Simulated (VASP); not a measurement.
Set up this calculation in VASP 6.6.1, as the native input.

```
Task                   : relaxation of the atoms
Functional             : LDA
Potentials or basis    : VASP PAW LDA potentials, release 64 (B, P)
Cutoff                 : 450 eV
k mesh                 : 8 × 8 × 8
Occupations            : gaussian, width 0.01 eV
Spin                   : no spin polarisation
Dipole correction      : no
Further INCAR settings : ALGO = Normal; EDIFF = 1e-07; IBRION = 2; EDIFFG = -0.002; NSW = 50
```

The structure of BP lies in POSCAR:

```
BP
1.0
   -0.0112269157      2.2397696746      2.2397696746
    2.2397696746     -0.0112269157      2.2397696746
    2.2397696746      2.2397696746     -0.0112269157
B P
1 1
Direct
    0.0000000000      0.0000000000      0.0000000000
    0.7500000000      0.7500000000      0.7500000000
```

This cell differs from its parent crystal: equal xy, yz and zx engineering shears of -0.5 %.

These files were run (other wordings do the same):

INCAR

```
ALGO = Normal
EDIFF = 1E-7
EDIFFG = -0.002
ENCUT = 450
GGA_COMPAT = F
IBRION = 2
ISIF = 2
ISMEAR = 0
LASPH = T
LCHARG = F
LREAL = F
LWAVE = F
NELM = 120
NELMIN = 4
NSW = 50
PREC = Accurate
SIGMA = 0.01
```

KPOINTS

```
k-points
0
Gamma
  8 8 8
```

Potentials or basis: VASP PAW LDA potentials, release 64 (B, P).

Run with:

```console
$ cat potpaw_LDA.64/B/POTCAR potpaw_LDA.64/P/POTCAR > POTCAR
$ mpirun -np 1 vasp_std > vasp.out
```

Results of the run:

| Quantity | Value |
| --- | --- |
| Energy gained by relaxing | 0.1 meV/atom |
| Ionic steps | 3 |
| Pressure after relaxing | -0.1 GPa |
| Band gap on the k mesh | 1.14 eV (least direct gap 3.34 eV) |

Caveat: the cell differs from its parent crystal (equal xy, yz and zx engineering shears of -0.5 %).

Wall time 16 s on 1 thread of Intel Xeon 8259CL, on a shared host, peak memory 0.13 GiB.
